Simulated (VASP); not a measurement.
A run of VASP 6.6.1:

The input INCAR:

```
SYSTEM = YN
ALGO     = Normal         ! electronic algorithm
EDIFF    = 1E-6           ! SCF threshold, eV
ENCUT    = 600            ! plane-wave cutoff, eV
GGA      = PE             ! functional
GGA_COMPAT= .False.      
ISIF     = 2              ! what is computed and relaxed
ISMEAR   = 0              ! smearing method
LASPH    = .True.         ! aspherical terms in the spheres
LCHARG   = .False.        ! write CHGCAR
LREAL    = .False.        ! projectors in reciprocal space
LWAVE    = .False.        ! write WAVECAR
NBANDS   = 15             ! bands
NELM     = 120            ! most SCF steps
PREC     = Accurate       ! precision mode
SIGMA    = 0.028999999999999998 ! smearing width, eV
```

File KPOINTS:

```
k-points
0
Gamma
  9 9 9
  0 0 0
```

POSCAR

```
YN
1.0
    0.0000000000      2.4385000000      2.4385000000
    2.4385000000      0.0000000000      2.4385000000
    2.4385000000      2.4385000000      0.0000000000
Y N
1 1
Direct
    0.0000000000      0.0000000000      0.0000000000
    0.5000000000      0.5000000000      0.5000000000
```

Potentials or basis: VASP PAW PBE potentials, release 64 (Y_sv, N).

The run is started by

```sh
$ cat potpaw_PBE.64/Y_sv/POTCAR potpaw_PBE.64/N/POTCAR > POTCAR
$ mpirun -np 1 vasp_std > vasp.out
```

Hardware: 1 thread of AMD EPYC 7R13 Processor (Zen 3), on a shared host.

**Question.** How long does it take, and how much memory?

**Answer.** It took 28 s on 1 thread of AMD EPYC 7R13 Processor (Zen 3), with other jobs on the host, peak memory 0.15 GiB. Counts: scf iterations 13, k points 35.
